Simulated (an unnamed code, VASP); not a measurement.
## One calculation of Si, two programs

```
Si
1.0
     3.98623   -2.39506    0.00000
     3.98623    2.39506    0.00000
     0.00000    0.00000    4.76747
Si
8
Direct
  0.82566 0.17434 0.32563
  0.67434 0.32566 0.82563
  0.17434 0.82566 0.67437
  0.32566 0.67434 0.17437
  0.21751 0.21751 0.00000
  0.28249 0.28249 0.50000
  0.78249 0.78249 0.00000
  0.71751 0.71751 0.50000
```

Change from the starting cell: volume scaled by 1.02, ions relaxed.

Alike in both runs: functional PBE; k mesh 12 × 12 × 10; occupations fermi-dirac, width 0.05 eV; no spin polarisation.

The unnamed code relaxed the structure, and its values are those at the end. VASP's run is a single point on that final structure, the one shown.

|  | VASP | unnamed code |
| --- | --- | --- |
| version | VASP 6.6.1 | unnamed code |
| potentials or method | VASP PAW PBE potentials, release 64 (Si) | plane-wave PAW, scalar-relativistic |
| plane-wave cutoff (eV) | 520 | 420 |
| valence electrons in the cell | 32 | 32 |

|  | VASP | unnamed code | unnamed code less VASP |
| --- | --- | --- | --- |
| pressure (GPa) | 39.6 | 39.8 | +0.19 |
| rms of the force components (eV/Å) | 0.003 | 0.002 | -0.0010 |

Both programs put the cell under a high pressure, so it lies far from rest at this level. The functional is the same, so the differences come from potentials, cutoffs and numerics. The unnamed code's warnings: stress scf threshold loose.

How long it took:

- unnamed code: 46 s of wall time on 1 thread of an Intel Xeon 6975P-C (Granite Rapids), started by `dft run input.yaml --threads 1 --pin off --max-ram 3072MiB --backend cpu --events-out ev --progress --plain --runs-dir out`.

Each run was timed once on a host shared with other jobs, which can slow it. The unnamed code's time covers its whole relaxation, of 3 steps. The unnamed code was a development build.
